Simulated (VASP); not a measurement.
Input of a VASP 6.6.1 run:

INCAR

```
SYSTEM = Ta
  ALGO = Normal
  EDIFF = 1E-6
  ENCUT = 500
  GGA = PE
  GGA_COMPAT = .FALSE.
  ISIF = 2
  ISMEAR = 0
  LASPH = .TRUE.
  LCHARG = .FALSE.
  LREAL = .FALSE.
  LWAVE = .FALSE.
  NBANDS = 12
  NELM = 120
  PREC = Accurate
  SIGMA = 0.1
```

Contents of KPOINTS:

```
k-points
0
G
  18 18 18
  0 0 0
```

POSCAR

```
Ta
1.0
   -1.6594574145      1.6594574145      1.6594574145
    1.6594574145     -1.6594574145      1.6594574145
    1.6594574145      1.6594574145     -1.6594574145
Ta
1
Direct
    0.0000000000      0.0000000000      0.0000000000
```

Potentials or basis: VASP PAW PBE potentials, release 64 (Ta_pv).

Launch:

```sh
$ cat potpaw_PBE.64/Ta_pv/POTCAR > POTCAR
$ mpirun -np 1 vasp_std > vasp.out
```

Task: What does it give for the pressure?

Result: 0.1 GPa.

Task: Estimate the band gap on the k mesh.

Result: Zero (an odd number of electrons rules out a gap without spin polarisation).

Caveat: spin-orbit coupling is left out, which moves the levels of the heavy elements.

Timing: the PBE single point behind this took 29 s on one MPI rank of Intel Xeon 8481C. The host was shared, so the time is rough.
